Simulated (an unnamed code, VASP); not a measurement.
# Two plane-wave programs on WS2

```
W S
1.0
     3.15421    0.00000    0.00000
    -1.57710    2.73162    0.00000
     0.00000    0.00000   12.13990
W S
2 4
Direct
  0.33333 0.66667 0.25000
  0.66667 0.33333 0.75000
  0.21218 0.60609 0.64386
  0.54552 0.27276 0.14386
  0.21218 0.60609 0.90328
  0.54552 0.27276 0.40328
```

Change from the starting cell: all S atoms moved +0.438 Å, as atom 3 towards its neighbour atom 2 (W) at 2.407 Å.

Alike in both runs: task single point; functional PBE; dispersion D3(BJ); k mesh 12 × 12 × 4; occupations gaussian, width 0.05 eV; no spin polarisation.

|  | VASP | unnamed code |
| --- | --- | --- |
| version | VASP 6.6.1 | unnamed code |
| potentials or method | VASP PAW PBE potentials, release 64 (W_sv, S) | scalar-relativistic, plane waves, PAW |
| plane-wave cutoff (eV) | 520 | 420 |
| valence electrons in the cell | 52 | 52 |

|  | VASP | unnamed code | unnamed code less VASP |
| --- | --- | --- | --- |
| gap on the k mesh at the Fermi level (eV) | none | none | - |
| pressure (GPa) | 16.7 | 16.8 | +0.13 |
| traceless stress, the component that is largest in VASP (GPa) | -14.46 | -14.60 | -0.143 |
| rms of the force components (eV/Å) | 5.570 | 5.582 | +0.0124 |

Atom by atom the forces differ by 0.023 eV/Å (rms over components). A gap of «none» marks a metal or a gap that the smearing closes.

Neither program's run includes spin-orbit coupling.

Time and hardware:

- unnamed code: 52 s of wall time on 1 thread of an Intel Xeon Platinum 8259CL (Skylake/Cascade Lake), started by `dft run input.yaml --threads 1 --pin off --max-ram 2560MiB --backend cpu --events-out ev --progress --plain --runs-dir out`.

Each run was timed once on a host shared with other jobs, which can slow it. A run may also have computed things that aren't shown. The unnamed code was a development build.
